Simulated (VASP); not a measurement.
# AlGaAs2 (P-4m2) in VASP: further runs, part 2 of 2

VASP 6.6.1. The steps go on from the part before.

## (4) Single point, PBE (volume changed by -3%)

INCAR reads:

```
SYSTEM = AlGaAs2
ALGO     = Normal         ! electronic algorithm
EDIFF    = 1E-7           ! SCF threshold, eV
ENCUT    = 520            ! plane-wave cutoff, eV
GGA      = PE             ! functional
ISIF     = 2              ! what is computed and relaxed
ISMEAR   = 0              ! smearing method
LASPH    = .TRUE.         ! aspherical terms in the spheres
LCHARG   = .FALSE.        ! write CHGCAR
LREAL    = .FALSE.        ! projectors in reciprocal space
LWAVE    = .FALSE.        ! write WAVECAR
NBANDS   = 21             ! bands
NELM     = 60             ! most SCF steps
PREC     = Accurate       ! precision mode
SIGMA    = 0.01           ! smearing width, eV
```

KPOINTS reads:

```
k-points
0
G
  6 6 4
  0 0 0
```

POSCAR reads:

```
AlGaAs2
1.0
    4.0207440395      0.0000000000      0.0000000000
    0.0000000000      4.0207440395      0.0000000000
    0.0000000000      0.0000000000      5.6645058875
Al As Ga
1 2 1
Direct
    0.0000000000      0.0000000000      0.0000000000
    0.0000000000      0.5000000000      0.2483757772
    0.5000000000      0.0000000000      0.7516242228
    0.5000000000      0.5000000000      0.5000000000
```

Launch:

```bash
$ cat potpaw_PBE.64/Al/POTCAR potpaw_PBE.64/As/POTCAR potpaw_PBE.64/Ga_d/POTCAR > POTCAR
$ mpirun -np 1 vasp_std > vasp.out
```

Run time: 31 s. Hardware: 1 thread of AMD EPYC 9R45 (Zen 5), shared host; peak memory 0.19 GiB.

The run converged. Its results:

```yaml
Free_energy: -17.6171 eV
Pressure: 2.3 GPa
Largest_force: 0.006 eV/Å
Band_gap_on_the_k_mesh: 1.06 eV, direct
```

Forces on the atoms (eV/Å):
```
Al   0.000  0.000  0.000
As   0.000  0.000  0.006
As   0.000  0.000 -0.006
Ga   0.000  0.000  0.000
```

Levels at points of the mesh, in eV from the valence-band top:
| k point | band 10 | band 11 | band 12 | band 13 | band 14 | band 15 | band 16 | band 17 |
| --- | --- | --- | --- | --- | --- | --- | --- | --- |
| (0.00, 0.00, 0.00) | -2.40 | -0.04 | 0.00 | 0.00 | 1.06 | 1.53 | 2.14 | 4.00 |
| (0.50, 0.00, 0.00) | -3.07 | -3.04 | -1.09 | -1.01 | 2.92 | 3.15 | 5.61 | 5.69 |
| (0.50, 0.50, 0.00) | -2.37 | -2.37 | -2.37 | -2.37 | 1.48 | 1.48 | 1.49 | 2.49 |
| (0.00, 0.00, 0.50) | -1.59 | -1.59 | -1.40 | -1.40 | 2.03 | 2.46 | 3.50 | 3.55 |
| (0.50, 0.00, 0.50) | -1.04 | -0.99 | -0.91 | -0.91 | 1.07 | 2.03 | 4.49 | 4.49 |
| (0.50, 0.50, 0.50) | -3.38 | -3.22 | -3.03 | -3.03 | 4.51 | 4.51 | 4.78 | 5.44 |

Caveat: the cell differs from its parent crystal (volume changed by -3%).

## (5) Single point, PBE

This run uses another cell than the first one, of 23.60 Å³/atom, 1.064 times its volume.

INCAR reads:

```
SYSTEM = AlGaAs2
ALGO = Normal
EDIFF = 1E-6
ENCUT = 520
GGA = PE
ISIF = 2
ISMEAR = 0
LASPH = .TRUE.
LCHARG = .FALSE.
LREAL = .FALSE.
LWAVE = .FALSE.
NBANDS = 21
NELM = 100
PREC = Accurate
SIGMA = 0.01
```

KPOINTS is that of step 4.

POSCAR reads:

```
AlGaAs2
1.0
    4.0617748738      0.0000000000      0.0000000000
    0.0000000000      4.0617748738      0.0000000000
    0.0000000000      0.0000000000      5.7223109604
Al As Ga
1 2 1
Direct
    0.0000000000      0.0000000000      0.0000000000
    0.0000000000      0.5000000000      0.2483757772
    0.5000000000      0.0000000000      0.7516242228
    0.5000000000      0.5000000000      0.5000000000
```

Potentials or basis: VASP PAW PBE potentials, release 64 (Al, As, Ga_d).

Launch:

```bash
$ cat potpaw_PBE.64/Al/POTCAR potpaw_PBE.64/As/POTCAR potpaw_PBE.64/Ga_d/POTCAR > POTCAR
$ mpirun -np 1 vasp_std > vasp.out
```

OUTCAR:

```text
SYSTEM = AlGaAs2
   EDIFF = 1E-6
   ENCUT = 520
   GGA = PE
   ISIF = 2
   ISMEAR = 0
   LASPH = .TRUE.
   LREAL = .FALSE.
   NELM = 100
   PREC = Accurate

 ion  position               nearest neighbor table
   1  0.000  0.000  0.000-   2 2.48   3 2.48   2 2.48   3 2.48
   2  0.000  0.500  0.248-   1 2.48   1 2.48   4 2.49   4 2.49
   3  0.500  0.000  0.752-   1 2.48   1 2.48   4 2.49   4 2.49
   4  0.500  0.500  0.500-   2 2.49   3 2.49   3 2.49   2 2.49

  LATTYP: Found a simple tetragonal cell.
 ALAT       =     4.0617748738
 C/A-ratio  =     1.4088203158

  Lattice vectors:

 A1 = (   4.0617748738,   0.0000000000,   0.0000000000)
 A2 = (   0.0000000000,   4.0617748738,   0.0000000000)
 A3 = (   0.0000000000,   0.0000000000,   5.7223109604)

Analysis of symmetry for initial positions (statically):
=====================================================================
 Subroutine PRICEL returns:
 Original cell was already a primitive cell.

 Routine SETGRP: Setting up the symmetry group for a
 simple tetragonal supercell.

 Subroutine GETGRP returns: Found  8 space group operations
 (whereof  8 operations were pure point group operations)
[... 162 lines left out ...]
  ext. energy  EPLUGINS =         0.00000000
  ---------------------------------------------------
  free energy    TOTEN  =       -17.63824023 eV

  energy without entropy =      -17.63824023  energy(sigma->0) =      -17.63824023

 E-fermi :   3.6007     XC(G=0):  -9.1390

 val. band max:        3.5337461341   @ k =   0.0000   0.0000   0.0000
 cond. band min:       4.4009595293   @ k =   0.0000   0.0000   0.0000
 fundamental gap:      0.8672133952
 Fermi energy:         3.6007343350

 k-point     1 :       0.0000    0.0000    0.0000
  band No.  band energies     occupation
      1     -11.0587      2.00000
      2     -10.9944      2.00000
      3     -10.9944      2.00000
      4     -10.9582      2.00000
      5     -10.9401      2.00000
      6      -8.4937      2.00000
[... 565 lines left out ...]
     20      11.1597      0.00000
     21      11.2916      0.00000

 [... further k-points ...]
[... 5 lines left out ...]
  --------------------------------------------------------------------------------------
  -------------------------------------------------------------------------------------
  Total        0.0961466      0.0961466      0.0956176      0.0000000      0.0000000     -0.0000000
  in kB        1.6317047      1.6317047      1.6227262      0.0000000      0.0000000     -0.0000000
  external PRESSURE =       1.6287119 kB  Pullay stress =       0.0000000 kB

 VOLUME and BASIS-vectors are now :
 -----------------------------------------------------------------------------
  energy-cutoff  :      520.00
  volume of cell :       94.41
      direct lattice vectors                 reciprocal lattice vectors
     4.061774874  0.000000000  0.000000000     0.246197791  0.000000000  0.000000000
     0.000000000  4.061774874  0.000000000     0.000000000  0.246197791  0.000000000
     0.000000000  0.000000000  5.722310960     0.000000000  0.000000000  0.174754572

 POSITION                                       TOTAL-FORCE (eV/Angst)
 -----------------------------------------------------------------------------------
      0.00000      0.00000      0.00000         0.000000      0.000000      0.000000
      0.00000      2.03089      1.42128         0.000000      0.000000     -0.003223
      2.03089      0.00000      4.30103        -0.000000      0.000000      0.003223
      2.03089      2.03089      2.86116         0.000000     -0.000000      0.000000
 -----------------------------------------------------------------------------------
    total drift:                                0.000000      0.000000      0.000000

  FREE ENERGIE OF THE ION-ELECTRON SYSTEM (eV)
  ---------------------------------------------------
  free  energy   TOTEN  =       -17.6382402270 eV

  energy  without entropy=      -17.6382402270  energy(sigma->0) =      -17.63824023
```

Run time: 31 s. Hardware: 1 thread of AMD EPYC 9R45 (Zen 5), shared host; peak memory 0.2 GiB.

What came out:

| Item | Value |
| --- | --- |
| Free energy | -17.6382 eV |
| Pressure | 0.2 GPa |
| Largest force | 0.003 eV/Å |
| Band gap on the k mesh | 0.87 eV, direct |

Forces on the atoms (eV/Å):
```
Al   0.000  0.000  0.000
As   0.000  0.000 -0.003
As   0.000  0.000  0.003
Ga   0.000  0.000  0.000
```

## (6) Overview

| cell | gap on the mesh (eV) | pressure (GPa) | largest force (eV/Å) |
| --- | --- | --- | --- |
| a = 3.979, b = 3.979, c = 5.605 Å, 4 atoms | 1.16 | 4.8 | 0.01 |
| a = 4.016, b = 4.016, c = 5.662 Å, 4 atoms | 1.07 | 2.5 | 0.06 |
| a = 4.021, b = 4.021, c = 5.665 Å, 4 atoms | 1.06 | 2.3 | 0.01 |
| a = 4.062, b = 4.062, c = 5.722 Å, 4 atoms | 0.87 | 0.2 | - |

Alike in all rows: task single point; level PBE; potentials or basis VASP PAW PBE potentials, release 64 (Al, As, Ga_d); no spin polarisation; k mesh 6 × 6 × 4; cutoff (eV) 520; smearing gaussian 0.01 eV.

Absolute energies hang on the potentials; compare differences alone.
